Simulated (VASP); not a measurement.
Wanted: the native input for a VASP 6.6.1 run.

```
Task                   : relaxation of the atoms
Functional             : PBEsol
Potentials or basis    : VASP PAW PBE potentials, release 64 (Cd, Te)
Cutoff                 : 450 eV
k mesh                 : 6 × 6 × 6
Occupations            : gaussian, width 0.02 eV
Spin                   : no spin polarisation
Dipole correction      : no
Further INCAR settings : ALGO = Normal; EDIFF = 1e-07; IBRION = 2; EDIFFG = -0.002; NSW = 60
```

The structure of CdTe lies in POSCAR:

```
CdTe
1.0
    0.0180542330      3.2595057239      3.2261634408
    3.2595057239      0.0180542330      3.2261634408
    3.2775599570      3.2775599570      0.0000000000
Cd Te
1 1
Direct
    0.0011550388      0.0011550388     -0.0011550388
    0.2488449612      0.2488449612      0.2511550388
```

This cell differs from its parent crystal: strained cell.

One way to write it, as run:

INCAR

```
ALGO     = Normal         # electronic algorithm
EDIFF    = 1E-7           # SCF threshold, eV
EDIFFG   = -0.002         # ionic threshold
ENCUT    = 450            # plane-wave cutoff, eV
GGA      = PS             # functional
GGA_COMPAT= F            
IBRION   = 2              # ionic algorithm
ISIF     = 2              # what is computed and relaxed
ISMEAR   = 0              # smearing method
LASPH    = T              # aspherical terms in the spheres
LCHARG   = F              # write CHGCAR
LREAL    = F              # projectors in reciprocal space
LWAVE    = F              # write WAVECAR
NELM     = 120            # most SCF steps
NELMIN   = 4            
NSW      = 60             # ionic steps
PREC     = Accurate       # precision mode
SIGMA    = 0.02           # smearing width, eV
```

KPOINTS

```
k-points
0
Gamma
  6 6 6
```

Potentials or basis: VASP PAW PBE potentials, release 64 (Cd, Te).

Run with:

```console
$ cat potpaw_PBE.64/Cd/POTCAR potpaw_PBE.64/Te/POTCAR > POTCAR
$ mpirun -np 1 vasp_std > vasp.out
```

It gave:

```yaml
Energy_gained_by_relaxing: 0.0 meV/atom
Ionic_steps: 2
Pressure_after_relaxing: -0.1 GPa
Band_gap_on_the_k_mesh: 0.62 eV
```

Caveat: the cell differs from its parent crystal (strained cell); semilocal functionals underestimate gaps, and a narrow one can read as zero; the PAW data sets were made with another functional, which shifts forces and pressure a little; spin-orbit coupling is left out, which moves the levels of the heavy elements.

Wall time 45 s on 1 thread of Oxide Virtual Turin-like Processor, on a shared host, peak memory 0.17 GiB.
